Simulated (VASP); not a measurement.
# Mn (P6/mmm) in VASP: relaxation of cell and atoms with PBE

Aim: the relaxation of cell and atoms of Mn with PBE.

Everything below comes from runs of VASP 6.6.1. Logs are shortened: lines on timing, memory, paths and dates and some standing lists are left out, and cuts for length are marked.

## Step 1: The cell of the first run

The structure is hexagonal, space group P6/mmm (No. 191). The conventional cell has a = 3.899 Å, b = 3.899 Å, c = 2.454 Å, α = 90.00°, β = 90.00°, γ = 120.00°. Within 3.2 Å of Mn (site symmetry 6/mmm) lie 14 Mn at 2.45 to 2.56 Å. Within 3.0 Å of Mn (site symmetry -6m2) lie 11 Mn at 2.25 to 2.56 Å.

This isn't the form of Mn at room conditions, which is a 58-atom cubic cell.

## Step 2: Relaxation of cell and atoms, PBE

Contents of INCAR:

```
PREC     = Accurate       # precision mode
ENCUT    = 500            # plane-wave cutoff, eV
EDIFF    = 1E-7           # SCF threshold, eV
ISMEAR   = 0              # smearing method
SIGMA    = 0.1            # smearing width, eV
LREAL    = False          # projectors in reciprocal space
LASPH    = True           # aspherical terms in the spheres
NELM     = 120            # most SCF steps
ALGO     = Normal         # electronic algorithm
ISIF     = 3              # what is computed and relaxed
LWAVE    = False          # write WAVECAR
LCHARG   = False          # write CHGCAR
GGA      = PE             # functional
IBRION   = 2              # ionic algorithm
NSW      = 100            # ionic steps
EDIFFG   = -0.01          # ionic threshold
GGA_COMPAT= False        
NELMIN   = 4
```

Contents of KPOINTS:

```
Automatic mesh
0
Gamma
  15 15 18
```

Contents of POSCAR:

```
Mn
1.0
    3.8990595745      0.0000000000      0.0000000000
   -1.9495297872      3.3766846424      0.0000000000
    0.0000000000      0.0000000000      2.4536151046
Mn
3
Direct
    0.0000000000      0.0000000000      0.0000000000
    0.3333333333      0.6666666667      0.5000000000
    0.6666666667      0.3333333333      0.5000000000
```

Potentials or basis: VASP PAW PBE potentials, release 64 (Mn_pv).

Started as:

```bash
cat potpaw_PBE.64/Mn_pv/POTCAR > POTCAR
mpirun -np 1 vasp_std > vasp.out
```

OUTCAR:

```text
PREC = Accurate
   ENCUT = 500
   EDIFF = 1E-7
   ISMEAR = 0
   LREAL = False
   LASPH = True
   NELM = 120
   ISIF = 3
   GGA = PE
   IBRION = 2
   NSW = 100
   EDIFFG = -0.01
   NELMIN = 4

 ion  position               nearest neighbor table
   1  0.000  0.000  0.000-   2 2.56   3 2.56   2 2.56   3 2.56   2 2.56   2 2.56   3 2.56   3 2.56
                             3 2.56   3 2.56   2 2.56   2 2.56
   2  0.333  0.667  0.500-   3 2.25   3 2.25   3 2.25   1 2.56   1 2.56   1 2.56   1 2.56   1 2.56
                             1 2.56
   3  0.667  0.333  0.500-   2 2.25   2 2.25   2 2.25   1 2.56   1 2.56   1 2.56   1 2.56   1 2.56
                             1 2.56

  LATTYP: Found a hexagonal cell.
 ALAT       =     3.8990595745
 C/A-ratio  =     0.6292838203

  Lattice vectors:

 A1 = (   3.8990595745,   0.0000000000,   0.0000000000)
 A2 = (  -1.9495297872,   3.3766846424,   0.0000000000)
 A3 = (   0.0000000000,   0.0000000000,   2.4536151046)

Analysis of symmetry for initial positions (statically):
=====================================================================
 Subroutine PRICEL returns:
 Original cell was already a primitive cell.

 Routine SETGRP: Setting up the symmetry group for a
 hexagonal supercell.

 Subroutine GETGRP returns: Found 24 space group operations
 (whereof 24 operations were pure point group operations)
 out of a pool of 24 trial point group operations.

The static configuration has the point symmetry D_6h.

Analysis of symmetry for dynamics (positions and initial velocities):
=====================================================================
 Subroutine PRICEL returns:
 Original cell was already a primitive cell.

 Routine SETGRP: Setting up the symmetry group for a
 hexagonal supercell.

 Subroutine GETGRP returns: Found 24 space group operations
 (whereof 24 operations were pure point group operations)
 out of a pool of 24 trial point group operations.

The dynamic configuration has the point symmetry D_6h.

 Subroutine INISYM returns: Found 24 space group operations
 (whereof 24 operations are pure point group operations),
 and found     1 'primitive' translations

----------------------------------------------------------------------------------------

                                     Primitive cell

  volume of cell :      32.3040

  direct lattice vectors                    reciprocal lattice vectors
     3.899059574  0.000000000  0.000000000     0.256472101  0.148074236  0.000000000
    -1.949529787  3.376684642  0.000000000     0.000000000  0.296148473  0.000000000
     0.000000000  0.000000000  2.453615105     0.000000000  0.000000000  0.407561886

  length of vectors
     3.899059574  3.899059574  2.453615105     0.296148473  0.296148473  0.407561886

  position of ions in fractional coordinates (direct lattice)
     0.000000000  0.000000000  0.000000000
     0.333333333  0.666666667  0.500000000
     0.666666667  0.333333333  0.500000000

  ion indices of the primitive-cell ions
   primitive index   ion index
                 1           1
                 2           2
                 3           3

----------------------------------------------------------------------------------------

 KPOINTS: Automatic mesh

Automatic generation of k-mesh.
 Grid dimensions read from file:
 generate k-points for:   15   15   18

 Generating k-lattice:

  Cartesian coordinates                     Fractional coordinates (reciprocal lattice)
     0.017098140  0.009871616  0.000000000     0.066666667 -0.000000000  0.000000000
     0.000000000  0.019743232  0.000000000     0.000000000  0.066666667  0.000000000
     0.000000000  0.000000000  0.022642327     0.000000000  0.000000000  0.055555556

  Length of vectors
     0.019743232  0.019743232  0.022642327

  Shift w.r.t. Gamma in fractional coordinates (k-lattice)
     0.000000000  0.000000000  0.000000000

 Subroutine IBZKPT returns following result:
 ===========================================

 Found    270 irreducible k-points:

 Following reciprocal coordinates:
            Coordinates               Weight
  0.000000  0.000000  0.000000      1.000000
  0.066667  0.000000  0.000000      6.000000
  0.133333  0.000000  0.000000      6.000000
  0.200000  0.000000  0.000000      6.000000
  0.266667  0.000000  0.000000      6.000000
  0.333333  0.000000  0.000000      6.000000
[... 16 lines left out ...]
  0.333333  0.200000  0.000000     12.000000
  0.400000  0.200000  0.000000      6.000000
 [... further k-points ...]
   k-points           NKPTS =    270   k-points in BZ     NKDIM =    270   number of bands    NBANDS=     23
   number of dos      NEDOS =    301   number of ions     NIONS =      3
   total plane-waves  NPLWV =  14112
   dimension x,y,z NGX =    28 NGY =   28 NGZ =   18
   dimension x,y,z NGXF=    56 NGYF=   56 NGZF=   36
   ions per type =               3
   NGX,Y,Z   is equivalent  to a cutoff of  11.94, 11.94, 12.20 a.u.
   NGXF,Y,Z  is equivalent  to a cutoff of  23.88, 23.88, 24.39 a.u.
 SYSTEM =  unknown system
   PREC   = accura    normal or accurate (medium, high low for compatibility)
   ISTART =      0    job   : 0-new  1-cont  2-samecut
   ICHARG =      2    charge: 1-file 2-atom 10-const
   ISPIN  =      1    spin polarized calculation?
   LNONCOLLINEAR =      F non collinear calculations
   LSORBIT =      F    spin-orbit coupling
   LASPH  =      T    aspherical Exc in radial PAW
   ENCUT  =  500.0 eV  36.75 Ry    6.06 a.u.   7.11  7.11  4.47*2*pi/ulx,y,z
   NELM   =    120;   NELMIN=  4; NELMDL= -5     # of ELM steps
   EDIFF  = 0.1E-06   stopping-criterion for ELM
   LREAL  =      F    real-space projection
   EDIFFG = -.1E-01   stopping-criterion for IOM
   NSW    =    100    number of steps for IOM
   IBRION =      2    ionic relax: 0-MD 1-quasi-New 2-CG
   NFREE  =      1    steps in history (QN), initial steepest desc. (CG)
   ISIF   =      3    stress and relaxation
   ISYM   =      2    0-nonsym 1-usesym 2-fastsym
   POTIM  = 0.5000    time-step for ionic-motion
   TEBEG  =    0.0;   TEEND  =   0.0 temperature during run
   PSTRESS=    0.0 pullay stress
   NELECT =      39.0000    total number of electrons
   NUPDOWN=      -1.0000    fix difference up-down
   EMIN   =  10.00;   EMAX   =-10.00  energy-range for DOS
   EFERMI =   0.00;   METHOD = LEGACY
   ISMEAR =     0;   SIGMA  =   0.10  broadening in eV -4-tet -1-fermi 0-gaus
   EFERMI_NEDOS =   21; number of points for ismear=-14 and -15
   IALGO  =     38    algorithm
   IMIX   =      4    mixing-type and parameters
     AMIX     =   0.40;   BMIX     =  1.00
     AMIX_MAG =   1.60;   BMIX_MAG =  1.00
  volume/ion in A,a.u.               =      10.77        72.67
  Fermi-wavevector in a.u.,A,eV,Ry     =   1.743187  3.294147 41.344058  3.038703
  Thomas-Fermi vector in A             =   2.815308
   LORBIT       =      0    0 simple, 1 ext, 2 COOP (PROOUT), +10 PAW based schemes
   GGA     = PE    functional components
   LHFCALC =     F    Hartree Fock is set to
   AEXX    =    0.0000 exact exchange contribution
   IVDW    =     0    specifies the selected vdW correction
   LEPSILON=     F    determine dielectric tensor
   LRPA    =     F    only Hartree local field effects (RPA)
 conjugate gradient relaxation of ions
 non-spin polarized calculation
 Gauss-broadening in eV      SIGMA  =   0.10
  energy-cutoff  :      500.00
  volume of cell :       32.30
 maximum number of plane-waves:       840
   NGX = 15   NGY = 15   NGZ =  9

--------------------------------------- Ionic step        1  -------------------------------------------

 number of electron      39.0000012 magnetization

 Free energy of the ion-electron system (eV)
  ---------------------------------------------------
  ext. energy  EPLUGINS =         0.00000000
  ---------------------------------------------------
  free energy    TOTEN  =       -26.70980640 eV

  energy without entropy =      -26.69217178  energy(sigma->0) =      -26.70098909

------------------------ aborting loop because EDIFF is reached ----------------------------------------

  FORCE on cell =-STRESS in cart. coord.  units (eV):
  Direction    XX          YY          ZZ          XY          YZ          ZX
  --------------------------------------------------------------------------------------
  -------------------------------------------------------------------------------------
  Total        0.0488460      0.0488460     -0.0040979      0.0000000      0.0000000      0.0000000
  in kB        2.4226043      2.4226043     -0.2032403      0.0000000      0.0000000      0.0000000
  external PRESSURE =       1.5473228 kB  Pullay stress =       0.0000000 kB
[... 59 lines left out ...]
  energy  without entropy=      -26.6920474847  energy(sigma->0) =      -26.70091783

--------------------------------------- Ionic step        3  -------------------------------------------

 number of electron      39.0000012 magnetization

 Free energy of the ion-electron system (eV)
  ---------------------------------------------------
  ext. energy  EPLUGINS =         0.00000000
  ---------------------------------------------------
  free energy    TOTEN  =       -26.70981972 eV

  energy without entropy =      -26.69214446  energy(sigma->0) =      -26.70098209

 E-fermi :  10.3717     XC(G=0): -13.9895

 val. band max:       10.3694052749   @ k =   0.4667   0.0000   0.1111
 cond. band min:      10.3720878143   @ k =   0.4000   0.0667   0.1111
 fundamental gap:      0.0026825394
 Fermi energy:        10.3717238633

 k-point     1 :       0.0000    0.0000    0.0000
  band No.  band energies     occupation
      1     -37.8518      2.00000
      2     -37.8518      2.00000
      3     -37.5119      2.00000
      4     -37.5119      2.00000
      5     -37.4039      2.00000
      6     -37.2194      2.00000
[... 613 lines left out ...]
     22      11.5197      0.00000
     23      11.8407      0.00000

 [... further k-points ...]

------------------------ aborting loop because EDIFF is reached ----------------------------------------

  FORCE on cell =-STRESS in cart. coord.  units (eV):
  Direction    XX          YY          ZZ          XY          YZ          ZX
  --------------------------------------------------------------------------------------
  -------------------------------------------------------------------------------------
  Total        0.0025927      0.0025927     -0.0253841      0.0000000     -0.0000000      0.0000000
  in kB        0.1285167      0.1285167     -1.2582549      0.0000000     -0.0000000      0.0000000
  external PRESSURE =      -0.3337405 kB  Pullay stress =       0.0000000 kB
[... 18 lines left out ...]
  FREE ENERGIE OF THE ION-ELECTRON SYSTEM (eV)
  ---------------------------------------------------
  free  energy   TOTEN  =       -26.7098197171 eV

  energy  without entropy=      -26.6921444610  energy(sigma->0) =      -26.70098209

 reached required accuracy - stopping structural energy minimisation
```

Run time: 7.7 min. Hardware: 1 thread of Oxide Virtual Turin-like, shared host; peak memory 0.22 GiB.

What came out:

| Property | Result |
| --- | --- |
| Free energy | -26.7098 eV |
| Relaxed volume | 10.77 Å³/atom |
| Relaxed cell | a = 3.900 Å, b = 3.900 Å, c = 2.454 Å, α = 90.00°, β = 90.00°, γ = 120.00° |
| Space group after relaxing (to 0.1 Å) | P6/mmm (No. 191) |
| Energy gained by relaxing | 0.0 meV/atom |
| Ionic steps | 3 |
| Pressure after relaxing | 0.0 GPa |
| Band gap on the k mesh | zero (an odd number of electrons rules out a gap without spin polarisation) |

Stress tensor (GPa, compression positive):
```
 0.01  0.00  0.00
 0.00  0.01  0.00
 0.00  0.00 -0.13
```

Final structure:
```yaml
crystal:
  lattice:
    - [3.90022, 0.00000, 0.00000]
    - [-1.95011, 3.37769, 0.00000]
    - [0.00000, 0.00000, 2.45355]
  atoms:
    - { symbol: Mn, position: [0.00000, 0.00000, 0.00000] }
    - { symbol: Mn, position: [0.33333, 0.66667, 0.50000] }
    - { symbol: Mn, position: [0.66667, 0.33333, 0.50000] }
```

Levels at points of the mesh, in eV from the Fermi level:
```csv
k point,band 15,band 16,band 17,band 18,band 19,band 20,band 21,band 22,band 23
"(0.00, 0.00, 0.00)",-2.16,-1.66,-1.07,-0.51,-0.51,-0.08,-0.08,0.03,0.03
"(0.00, 0.00, 0.50)",-2.88,-0.69,-0.69,-0.59,-0.59,1.41,1.41,1.80,1.80
```

Caveat: the highest band is partly filled, so the run has too few bands; the run has no spin polarisation.
